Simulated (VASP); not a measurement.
**PtS2: single point with revPBE+D3(BJ)**

System: PtS2, a sheet with vacuum.

```
CELL_PARAMETERS angstrom
3.52442 0.00000 0.00000
-1.76221 3.05223 0.00000
0.00000 0.00000 28.72000
ATOMIC_POSITIONS crystal
S 0.33333 0.66667 0.24286
S 0.66667 0.33333 0.33026
Pt 0.00000 0.00000 0.28656
```

```yaml
Program: VASP 6.6.1
Task: single point
Functional: revPBE
Dispersion: D3(BJ)
Potentials_or_basis: VASP PAW PBE potentials, release 64 (S, Pt)
Cutoff: 400 eV
k_mesh: 12 × 12 × 1
Occupations: gaussian, width 0.03 eV
Spin: no spin polarisation
```

| Quantity | Value |
| --- | --- |
| Largest force | 0.047 eV/Å |
| Band gap on the k mesh | 1.87 eV (least direct gap 2.03 eV) |
| Dispersion energy per atom | -0.570 eV |

Forces in eV/Å, atoms in the order of the input:
```
S    0.000  0.000  0.047
S    0.000  0.000 -0.047
Pt   0.000  0.000  0.000
```

Levels at points of the mesh, in eV from the valence-band top:
```
           k point  band 9  band 10  band 11  band 12  band 13  band 14
(0.00, 0.00, 0.00)   -0.72    -0.20    -0.20     3.25     3.25     5.42
(0.50, 0.00, 0.00)   -1.90    -1.65    -1.47     2.94     3.03     5.60
```

It took 2.3 min on 1 thread of Intel Xeon 8481C (shared host), peak memory 0.35 GiB.

Caveat: the PAW data sets were made with another functional, which shifts forces and pressure a little; spin-orbit coupling is left out, which moves the levels of the heavy elements.
